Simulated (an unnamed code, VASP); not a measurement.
**One calculation of TiAl3, two programs**

The input INCAR:

```
SYSTEM = TiAl3
PREC = Accurate
ENCUT = 500
EDIFF = 1E-6
ISMEAR = 0
SIGMA = 0.15
LREAL = .FALSE.
LASPH = .TRUE.
NELM = 120
ALGO = Normal
ISIF = 2
LWAVE = .FALSE.
LCHARG = .FALSE.
GGA = PS
NBANDS = 18
GGA_COMPAT = .FALSE.
```

KPOINTS

```
Automatic mesh
0
G
  18 10 10
  0 0 0
```

POSCAR

```
TiAl3
1.0
    2.7813912058      0.0000000000      0.0000000000
    0.0000000000      4.6710700323      0.0000000000
    0.0000000000      0.0000000000      4.8934030395
Ti Al
1 3
Direct
    0.0000000000      0.5000000000      0.1631682049
    0.5000000000      0.5000000000      0.6640465240
    0.5000000000      0.0000000000      0.3331101826
   -0.0152536640     -0.0090828026      0.8396740885
```

Input for the unnamed code:

```yaml
crystal:
  lattice:
    - [2.7813912058, 0.0, 0.0]
    - [0.0, 4.6710700323, 0.0]
    - [0.0, 0.0, 4.8934030395]
  atoms:
    - { symbol: Ti, position: [0.0, 0.5, 0.1631682049] }
    - { symbol: Al, position: [0.5, 0.5, 0.664046524] }
    - { symbol: Al, position: [0.5, 0.0, 0.3331101826] }
    - { symbol: Al, position: [-0.015253664, -0.0090828026, 0.8396740885] }
basis:
  ecutwfc: 420
kpoints:
  mp_grid: { grid: [18, 10, 10] }
hamiltonian:
  xc: pbesol
scf:
  occupations: { method: gaussian, width: 0.15 }
output:
  forces: true
  stress: true
  eigenvalues: true
  write_density: true
  write_potential: true
  elf: true
  volumetric_format: npy
```

Alike in both runs: task single point; functional PBEsol; k mesh 18 × 10 × 10; occupations gaussian, width 0.15 eV; no spin polarisation.

```csv
,VASP,unnamed code
version,VASP 6.6.1,unnamed code
potentials or method,"VASP PAW PBE potentials, release 64 (Ti_sv, Al)","scalar-relativistic, plane waves, PAW"
plane-wave cutoff (eV),500,420
valence electrons in the cell,21,21
```

|  | VASP | unnamed code | unnamed code less VASP |
| --- | --- | --- | --- |
| gap on the k mesh at the Fermi level (eV) | none | none | - |
| pressure (GPa) | 0.1 | 0.1 | -0.06 |
| traceless stress, the component that is largest in VASP (GPa) | 0.22 | 0.22 | -0.001 |
| rms of the force components (eV/Å) | 0.090 | 0.089 | -0.0005 |

VASP's potentials were made for PBE, not for PBEsol. Atom by atom the forces differ by 0.001 eV/Å (rms over components). A gap of «none» marks a metal or a gap that the smearing closes. With one functional, cell and mesh, what is left measures potentials, basis and numerics.

Time and hardware:

|  | unnamed code | VASP |
| --- | --- | --- |
| wall time | 78 s | not given |
| run on | 1 thread | 1 core |
| processor | Intel Xeon Platinum 8488C (Sapphire Rapids) | AMD EPYC 9R14 (Zen 4) |
| launch command | `dft run input.yaml --threads 1 --pin off --max-ram 2560MiB --backend cpu --events-out ev --progress --plain --runs-dir out` | `mpirun -np 1 vasp_std > vasp.out` |

Each time is that of a single run on a shared host, so it is rough. A time includes anything else that the run computed. The unnamed code was a development build.
